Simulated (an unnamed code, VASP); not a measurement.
**Ag in VASP and in the unnamed code**

```
Ag
1.0
    -1.63386    1.63386    1.63386
     1.63386   -1.63386    1.63386
     1.63386    1.63386   -1.63386
Ag
1
Direct
  0.00000 0.00000 0.00000
```

Alike in both runs: functional r2SCAN; k mesh 24 × 24 × 24; occupations gaussian, width 0.1 eV; no spin polarisation.

The unnamed code relaxed the structure, and its values are those at the end. VASP's run is a single point on that final structure, the one shown.

|  | VASP | unnamed code |
| --- | --- | --- |
| version | VASP 6.6.1 | unnamed code |
| potentials or method | VASP PAW PBE potentials, release 64 (Ag) | scalar-relativistic, plane waves, PAW |
| plane-wave cutoff (eV) | 520 | 500 |
| valence electrons in the cell | 11 | 19 |

The unnamed code gave:

| Quantity | Value |
| --- | --- |
| gap on the k mesh at the Fermi level (eV) | none |
| pressure (GPa) | 0.0 |

Which values does VASP return?

gap on the k mesh at the Fermi level (eV): none; pressure (GPa): 0.1.

VASP's potentials were made for PBE, not for r2SCAN. A gap of «none» marks a metal or a gap that the smearing closes. With one functional, cell and mesh, what is left measures potentials, basis and numerics. VASP's potentials hold 11 valence electrons a cell and the unnamed code's 19, so a difference there can come from the potentials and not from the codes.
